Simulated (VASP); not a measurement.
# CuAu: single point with LDA

The system is CuAu.

```
CELL_PARAMETERS angstrom
2.81075 0.00000 0.00000
0.00000 2.81075 0.00000
0.00000 0.00000 3.68500
ATOMIC_POSITIONS crystal
Cu 0.50000 0.50000 0.50000
Au 0.00000 0.00000 0.00000
```

| Property | Result |
| --- | --- |
| Program | VASP 6.6.1 |
| Task | single point |
| Functional | LDA |
| Potentials or basis | VASP PAW LDA potentials, release 64 (Cu, Au) |
| Cutoff | 600 eV |
| k mesh | 10 × 10 × 8 |
| Occupations | gaussian, width 0.05 eV |
| Spin | no spin polarisation |
| Dipole correction | no |
| Further INCAR settings | ALGO = Normal; EDIFF = 1e-06; NBANDS = 18 |

```yaml
Pressure: -8.3 GPa
Band_gap_on_the_k_mesh: zero (bands 11 and 12 overlap by 7.28 eV)
```

Stress tensor (GPa, compression positive):
```
-7.77  0.00  0.00
 0.00 -7.77  0.00
 0.00  0.00 -9.33
```

Levels at points of the mesh, in eV from the Fermi level:
```csv
k point,band 8,band 9,band 10,band 11,band 12,band 13,band 14,band 15
"(0.00, 0.00, 0.00)",-2.15,-1.70,-1.48,-1.48,2.09,8.03,9.97,9.97
"(0.50, 0.00, 0.00)",-2.98,-2.43,-2.23,-0.88,-0.10,9.41,9.51,11.33
"(0.50, 0.50, 0.00)",-1.60,-1.38,-1.38,0.67,0.67,5.17,6.82,10.01
"(0.00, 0.00, 0.50)",-2.69,-2.37,-2.36,-2.36,-2.00,14.42,14.57,14.57
"(0.50, 0.00, 0.50)",-1.74,-1.61,-1.55,-1.03,-1.02,2.69,4.37,15.91
"(0.50, 0.50, 0.50)",-2.16,-1.65,-1.60,5.27,5.51,5.51,6.16,6.95
```

Run time: 28 s on 1 thread of Intel Xeon 8481C, on a shared host, peak memory 0.19 GiB.

Caveat: the cell stands under tension; spin-orbit coupling is left out, which moves the levels of the heavy elements.
